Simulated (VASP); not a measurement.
# SnGeTe2 (R-3m) in VASP: further runs, part 2 of 2

VASP 6.6.1. The steps go on from the part before.

### 3 Single point, r2SCAN (uniaxial z strain +1.2%)

File POSCAR:

```
SnGeTe2
1.0
    2.1809661068      1.2591813688      7.2322713571
   -2.1809661068      1.2591813688      7.2322713571
    0.0000000000     -2.5183627377      7.2322713571
Ge Sn Te
1 1 2
Direct
    1.0000000000      0.0000000000      0.0000000000
    0.5000000000      0.5000000000      0.5000000000
    0.2557924929      0.2557924929      0.2557924929
    0.7442075071      0.7442075071      0.7442075071
```

File INCAR.step1:

```
SYSTEM = SnGeTe2
ALGO = Normal
EDIFF = 1E-4
ENCUT = 520
GGA = PE
ISMEAR = -1
LASPH = .True.
LCHARG = .False.
LREAL = .False.
LWAVE = .True.
NBANDS = 28
NELM = 100
PREC = Accurate
SIGMA = 0.02
```

File INCAR.step2:

```
SYSTEM = SnGeTe2
ALGO = Normal
EDIFF = 1E-6
ENCUT = 520
ISIF = 2
ISMEAR = -1
ISTART = 1
LASPH = .True.
LCHARG = .True.
LELF = .True.
LMIXTAU = .True.
LREAL = .False.
LVHAR = .True.
LWAVE = .False.
METAGGA = R2SCAN
NBANDS = 28
NELM = 100
PREC = Accurate
SIGMA = 0.02
```

File KPOINTS:

```
k-points
0
Gamma
  8 8 8
  0 0 0
```

Potentials or basis: VASP PAW PBE potentials, release 64 (Ge_d, Sn_d, Te).

The run is started by

```bash
cat potpaw_PBE.64/Ge_d/POTCAR potpaw_PBE.64/Sn_d/POTCAR potpaw_PBE.64/Te/POTCAR > POTCAR
cp INCAR.step1 INCAR
mpirun -np 1 vasp_std > vasp.out
cp INCAR.step2 INCAR
mpirun -np 1 vasp_std > vasp.out
```

OUTCAR:

```text
SYSTEM = SnGeTe2
   EDIFF = 1E-6
   ENCUT = 520
   ISIF = 2
   ISMEAR = -1
   ISTART = 1
   LASPH = .True.
   LREAL = .False.
   METAGGA = R2SCAN
   NELM = 100
   PREC = Accurate

 ion  position               nearest neighbor table
   1  0.000  0.000  0.000-   4 3.03   3 3.03   4 3.03   4 3.03   3 3.03   3 3.03
   2  0.500  0.500  0.500-   3 3.18   4 3.18   3 3.18   3 3.18   4 3.18   4 3.18
   3  0.256  0.256  0.256-   1 3.03   1 3.03   1 3.03   2 3.18   2 3.18   2 3.18
   4  0.744  0.744  0.744-   1 3.03   1 3.03   1 3.03   2 3.18   2 3.18   2 3.18

  LATTYP: Found a trigonal (rhomboedric) cell.
 ALAT       =     7.6581916835
 COS(alpha) =     0.8377908443

  Lattice vectors:

 A1 = (   2.1809661068,   1.2591813688,   7.2322713571)
 A2 = (  -2.1809661068,   1.2591813688,   7.2322713571)
 A3 = (   0.0000000000,  -2.5183627377,   7.2322713571)

Analysis of symmetry for initial positions (statically):
=====================================================================
 Subroutine PRICEL returns:
 Original cell was already a primitive cell.

 Routine SETGRP: Setting up the symmetry group for a
 trigonal (rhombohedral) supercell.

 Subroutine GETGRP returns: Found 12 space group operations
 (whereof 12 operations were pure point group operations)
 out of a pool of 12 trial point group operations.

The static configuration has the point symmetry D_3d.

Analysis of symmetry for dynamics (positions and initial velocities):
=====================================================================
 Subroutine PRICEL returns:
 Original cell was already a primitive cell.

 Routine SETGRP: Setting up the symmetry group for a
 trigonal (rhombohedral) supercell.

 Subroutine GETGRP returns: Found 12 space group operations
 (whereof 12 operations were pure point group operations)
 out of a pool of 12 trial point group operations.

The dynamic configuration has the point symmetry D_3d.
[... 114 lines left out ...]
   NELECT =      40.0000    total number of electrons
   NUPDOWN=      -1.0000    fix difference up-down
   EMIN   =  10.00;   EMAX   =-10.00  energy-range for DOS
   EFERMI =   0.00;   METHOD = LEGACY
   ISMEAR =    -1;   SIGMA  =   0.02  broadening in eV -4-tet -1-fermi 0-gaus
   EFERMI_NEDOS =   21; number of points for ismear=-14 and -15
   IALGO  =     38    algorithm
   IMIX   =      4    mixing-type and parameters
     AMIX     =   0.40;   BMIX     =  1.00
     AMIX_MAG =   1.60;   BMIX_MAG =  1.00
  volume/ion in A,a.u.               =      29.79       201.05
  Fermi-wavevector in a.u.,A,eV,Ry     =   1.137733  2.150004 17.611883  1.294437
  Thomas-Fermi vector in A             =   2.274438
   LORBIT       =      0    0 simple, 1 ext, 2 COOP (PROOUT), +10 PAW based schemes
   METAGGA = R2SCAN    functional components
   LHFCALC =     F    Hartree Fock is set to
   AEXX    =    0.0000 exact exchange contribution
   IVDW    =     0    specifies the selected vdW correction
   LEPSILON=     F    determine dielectric tensor
   LRPA    =     F    only Hartree local field effects (RPA)
 non-spin polarized calculation
  energy-cutoff  :      520.00
  volume of cell :      119.17
 maximum number of plane-waves:      3230
 NGX is ok and might be reduce to    60
   NGX = 29   NGY = 29   NGZ = 29

 number of electron      40.0000005 magnetization

 Free energy of the ion-electron system (eV)
  ---------------------------------------------------
  ext. energy  EPLUGINS =         0.00000000
  ---------------------------------------------------
  free energy    TOTEN  =       -89.93881474 eV

  energy without entropy =      -89.93879027  energy(sigma->0) =      -89.93880250

 E-fermi :   6.3788     XC(G=0): -10.1367

 val. band max:        6.3098026499   @ k =   0.0000   0.0000   0.0000
 cond. band min:       6.4700580077   @ k =   0.5000   0.5000   0.0000
 fundamental gap:      0.1602553578
 Fermi energy:         6.3787858114

 k-point     1 :       0.0000    0.0000    0.0000
  band No.  band energies     occupation
      1     -19.6718      2.00000
      2     -19.6718      2.00000
      3     -19.6635      2.00000
      4     -19.6635      2.00000
      5     -19.6633      2.00000
      6     -16.3448      2.00000
[... 733 lines left out ...]
     27      11.1537      0.00000
     28      13.1717      0.00000

 [... further k-points ...]
[... 5 lines left out ...]
  --------------------------------------------------------------------------------------
  -------------------------------------------------------------------------------------
  Total       -0.3421215     -0.3421215     -0.7455149     -0.0000000      0.0000000      0.0000000
  in kB       -4.5996816     -4.5996816    -10.0231385     -0.0000000      0.0000000      0.0000000
  external PRESSURE =      -6.4075005 kB  Pullay stress =       0.0000000 kB

 VOLUME and BASIS-vectors are now :
 -----------------------------------------------------------------------------
  energy-cutoff  :      520.00
  volume of cell :      119.17
      direct lattice vectors                 reciprocal lattice vectors
     2.180966107  1.259181369  7.232271357     0.229256199  0.132361128  0.046089716
    -2.180966107  1.259181369  7.232271357    -0.229256199  0.132361128  0.046089716
     0.000000000 -2.518362738  7.232271357     0.000000000 -0.264722257  0.046089716

 POSITION                                       TOTAL-FORCE (eV/Angst)
 -----------------------------------------------------------------------------------
      0.00000      0.00000      0.00000         0.000000     -0.000000     -0.000000
      0.00000     -0.00000     10.84841         0.000000     -0.000000      0.000000
      0.00000     -0.00000      5.54988         0.000000      0.000000     -0.003587
      0.00000     -0.00000     16.14693         0.000000     -0.000000      0.003587
 -----------------------------------------------------------------------------------
    total drift:                                0.000000      0.000000      0.000000

  FREE ENERGIE OF THE ION-ELECTRON SYSTEM (eV)
  ---------------------------------------------------
  free  energy   TOTEN  =       -89.9388147405 eV

  energy  without entropy=      -89.9387902677  energy(sigma->0) =      -89.93880250
```

OSZICAR.step1:

```text
N       E                     dE             d eps       ncg     rms          rms(c)
DAV:   1     0.332293185470E+03    0.33229E+03   -0.18883E+04  4216   0.223E+03
DAV:   2     0.375944047348E+02   -0.29470E+03   -0.28565E+03  3704   0.604E+02
DAV:   3    -0.128234226778E+02   -0.50418E+02   -0.49516E+02  4456   0.160E+02
DAV:   4    -0.153473885024E+02   -0.25240E+01   -0.25182E+01  4204   0.393E+01
DAV:   5    -0.154192607041E+02   -0.71872E-01   -0.71865E-01  4528   0.722E+00    0.608E+00
DAV:   6    -0.153383001989E+02    0.80961E-01   -0.21376E-01  4712   0.268E+00    0.395E+00
DAV:   7    -0.153464844810E+02   -0.81843E-02   -0.11371E-01  4624   0.148E+00    0.546E-01
DAV:   8    -0.153438301126E+02    0.26544E-02   -0.20590E-02  4260   0.942E-01    0.335E-01
DAV:   9    -0.153441984221E+02   -0.36831E-03   -0.11891E-03  3460   0.222E-01    0.655E-02
DAV:  10    -0.153442381085E+02   -0.39686E-04   -0.14180E-04  2504   0.937E-02
   1 F= -.15344238E+02 E0= -.15344222E+02  d E =-.320848E-04
```

It took 13 min on 1 thread of Intel Xeon 6975P-C (Granite Rapids), shared host; peak memory 0.69 GiB.

Results:

- Free energy: -89.9388 eV
- Pressure: -0.6 GPa
- Largest force: 0.004 eV/Å
- Band gap on the k mesh: 0.16 eV, indirect (least direct gap 0.29 eV)

Forces in eV/Å, atoms in the order of the input:
```
Ge   0.000  0.000  0.000
Sn   0.000  0.000  0.000
Te   0.000  0.000 -0.004
Te   0.000  0.000  0.004
```

Levels at points of the mesh, in eV from the valence-band top:
```csv
k point,band 17,band 18,band 19,band 20,band 21,band 22,band 23,band 24
"(0.00, 0.00, 0.00)",-2.20,-1.77,-1.77,0.00,0.34,0.34,0.40,3.47
"(0.50, 0.00, 0.00)",-3.41,-2.94,-2.83,-2.48,2.66,2.76,2.98,2.98
"(0.50, 0.50, 0.00)",-3.91,-1.84,-1.78,-0.13,0.16,0.29,0.33,2.66
"(0.50, 0.50, 0.50)",-1.99,-1.99,-1.49,-0.51,1.40,1.40,1.75,1.88
```

Caveat: the cell differs from its parent crystal (uniaxial z strain +1.2%); the PAW data sets were made with another functional, which shifts forces and pressure a little; spin-orbit coupling is left out, which moves the levels of the heavy elements.
